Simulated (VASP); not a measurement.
Write the native input for VASP 6.6.1 that does the following.

```yaml
Task: single point
Functional: PBE
Potentials_or_basis: VASP PAW PBE potentials, release 64 (Cd, Te)
Cutoff: 500 eV
k_mesh: 10 × 10 × 10
Occupations: gaussian, width 0.01 eV
Spin: non-collinear spin, zero start, spin-orbit coupling
Starting_moments: "[[0.0, 0.0, 0.0], [0.0, 0.0, 0.0]] μB"
Dipole_correction: no
Further_INCAR_settings: ALGO = Normal; EDIFF = 1e-06; NBANDS = 30
```

The structure of CdTe lies in POSCAR:

```
CdTe
1.0
    0.0000000000      3.3100658421      3.3100658421
    3.3100658421      0.0000000000      3.3100658421
    3.3100658421      3.3100658421      0.0000000000
Cd Te
1 1
Direct
    0.0000000000      0.0000000000      0.0000000000
    0.2500000000      0.2500000000      0.2500000000
```

The input as run:

INCAR

```
SYSTEM = CdTe
ALGO     = Normal         ! electronic algorithm
EDIFF    = 1E-6           ! SCF threshold, eV
ENCUT    = 500            ! plane-wave cutoff, eV
GGA      = PE             ! functional
GGA_COMPAT= .FALSE.      
ISIF     = 2              ! what is computed and relaxed
ISMEAR   = 0              ! smearing method
LASPH    = .TRUE.         ! aspherical terms in the spheres
LCHARG   = .FALSE.        ! write CHGCAR
LNONCOLLINEAR= .TRUE.         ! non-collinear magnetism
LORBIT   = 11             ! projections on sites
LORBMOM  = .TRUE.       
LREAL    = .FALSE.        ! projectors in reciprocal space
LSORBIT  = .TRUE.         ! spin-orbit coupling
LWAVE    = .FALSE.        ! write WAVECAR
MAGMOM   = 0 0 0 0 0 0    ! initial moments
NBANDS   = 30             ! bands
NELM     = 200            ! most SCF steps
PREC     = Accurate       ! precision mode
SIGMA    = 0.01           ! smearing width, eV
```

KPOINTS

```
k-points
0
G
  10 10 10
  0 0 0
```

Potentials or basis: VASP PAW PBE potentials, release 64 (Cd, Te).

The run is started by

```bash
$ cat potpaw_PBE.64/Cd/POTCAR potpaw_PBE.64/Te/POTCAR > POTCAR
$ mpirun -np 1 vasp_ncl > vasp.out
```

Results of the run:

```
Pressure                                              : 0.1 GPa
Net moment                                            : 0.00 μB per cell
Valence electrons inside the program's atomic spheres : Cd 10.28; Te 3.40
```

Run time: 8 min on 1 thread of Oxide Virtual Turin-like Processor, with other jobs on the host, peak memory 0.49 GiB.
